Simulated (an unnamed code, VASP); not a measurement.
# MnNiB3: VASP beside the unnamed code

INCAR

```
PREC = Accurate
ENCUT = 600
EDIFF = 1E-6
ISMEAR = 0
SIGMA = 0.1
LREAL = False
LASPH = True
NELM = 100
ALGO = Normal
ISIF = 3
LWAVE = False
LCHARG = False
GGA = PE
IBRION = 2
NSW = 100
EDIFFG = -0.01
```

KPOINTS

```
regular mesh
0
Gamma
  10 10 10
```

Contents of POSCAR:

```
MnNiB3
1.0
    3.7196677341      0.0000000000      0.0000000000
    0.0000000000      3.7196677341      0.0000000000
    0.0000000000      0.0000000000      3.7196677341
Mn Ni B
1 1 3
Direct
    0.5000000000      0.5000000000      0.5000000000
    0.0000000000      0.0000000000      0.0000000000
    0.0000000000      0.5000000000      0.5000000000
    0.5000000000      0.5000000000      0.0000000000
    0.5000000000      0.0000000000      0.5000000000
```

Input for the unnamed code:

```yaml
crystal:
  lattice:
    - [3.7196677341, 0.0, 0.0]
    - [0.0, 3.7196677341, 0.0]
    - [0.0, 0.0, 3.7196677341]
  atoms:
    - { symbol: Mn, position: [0.5, 0.5, 0.5] }
    - { symbol: Ni, position: [0.0, 0.0, 0.0] }
    - { symbol: B, position: [0.0, 0.5, 0.5] }
    - { symbol: B, position: [0.5, 0.5, 0.0] }
    - { symbol: B, position: [0.5, 0.0, 0.5] }
basis:
  ecutwfc: 420
kpoints:
  mp_grid: { grid: [10, 10, 10] }
hamiltonian:
  xc: pbe
scf:
  occupations: { method: gaussian, width: 0.1 }
output:
  forces: true
  stress: true
  eigenvalues: true
relax:
  adjacent_minimum: "off"
  f_tol: 0.01
  max_steps: 80
  cell: { stress_tol: 0.05 }
```

Change from the starting cell: species swapped into the CsCdCl3 type (Pm-3m, No. 221).

Alike in both runs: task relaxation of cell and atoms; functional PBE; k mesh 10 × 10 × 10; occupations gaussian, width 0.1 eV; no spin polarisation.

|  | VASP | unnamed code |
| --- | --- | --- |
| version | VASP 6.6.1 | unnamed code |
| potentials or method | VASP PAW PBE potentials, release 64 (Mn_pv, Ni, B) | scalar-relativistic, plane waves, PAW |
| plane-wave cutoff (eV) | 600 | 420 |
| valence electrons in the cell | 32 | 42 |

The unnamed code gave:

* gap on the k mesh at the Fermi level, each at its own relaxed structure (eV): none
* relaxed volume (Å³/atom): 10.30
* relaxed length of the cell vector where the two differ most in proportion (Å): 3.721

Task: What did VASP give for the same quantities?

Result: gap on the k mesh at the Fermi level, each at its own relaxed structure (eV): none; relaxed volume (Å³/atom): 10.29; relaxed length of the cell vector where the two differ most in proportion (Å): 3.720.

A gap of «none» marks a metal or a gap that the smearing closes. VASP's potentials hold 32 valence electrons a cell and the unnamed code's 42, so a difference there can come from the potentials and not from the codes.

Noted on VASP's run: the relaxation stopped at its first step, so nothing moved.

Time and hardware:

|  | VASP | unnamed code |
| --- | --- | --- |
| wall time | not given | 44 s |
| run on | 1 core | 1 thread |
| processor | Intel Xeon Platinum 8488C (Sapphire Rapids) | Intel Xeon at 2.5 GHz (Skylake/Cascade Lake) |
| launch command | `mpirun -np 1 vasp_std > vasp.out` | `dft run input.yaml --threads 1 --pin off --max-ram 2560MiB --backend cpu --events-out ev --progress --plain --runs-dir out` |

Each time is that of a single run on a host shared with other jobs, which can slow it. The unnamed code's time covers its whole relaxation, of 4 steps. The unnamed code was a development build. These times show the scale of the cost.
